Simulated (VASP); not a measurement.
A run of VASP 6.6.1 is set up as follows.

File INCAR:

```
SYSTEM = Sc2Al
  PREC = Accurate
  ENCUT = 520
  EDIFF = 1E-6
  ISMEAR = 0
  SIGMA = 0.1
  LREAL = .False.
  LASPH = .True.
  NELM = 60
  ALGO = Normal
  ISIF = 2
  LWAVE = .False.
  LCHARG = .False.
  GGA = PS
  NBANDS = 34
```

The input KPOINTS:

```
Automatic mesh
0
Gamma
  2 2 2
  0 0 0
```

File POSCAR:

```
Sc2Al
1.0
    4.8975982271     -0.0366055545     -0.0507007564
   -2.4805004536      4.2613745402      0.0154381728
   -0.0638490692     -0.0144138432      6.1747536439
Sc Al
4 2
Direct
    0.0011442837     -0.0220988435     -0.0005929822
    0.0200119774      0.0055233594      0.4920684052
    0.3284685611      0.6788900254      0.7567703594
    0.6601932642      0.3298386481      0.2615353841
    0.3262094397      0.6574383080      0.2443870971
    0.6627271114      0.3065041705      0.7347099420
```

Potentials or basis: VASP PAW PBE potentials, release 64 (Sc_sv, Al).

Launch:

```bash
$ cat potpaw_PBE.64/Sc_sv/POTCAR potpaw_PBE.64/Al/POTCAR > POTCAR
$ mpirun -np 1 vasp_std > vasp.out
```

(1) Predict the pressure.

(2) Predict the largest force.

Results:

(1) -1.1 GPa.

(2) 1.249 eV/Å.

Caveat: the k points lie up to 0.74 Å⁻¹ apart; the PAW data sets were made with another functional, which shifts forces and pressure a little.

The PBEsol single point behind this (6 atoms in its input) took 57 s of wall time on one MPI rank of Intel Xeon Platinum 8259CL (Skylake/Cascade Lake). The host was shared, so the time is rough.
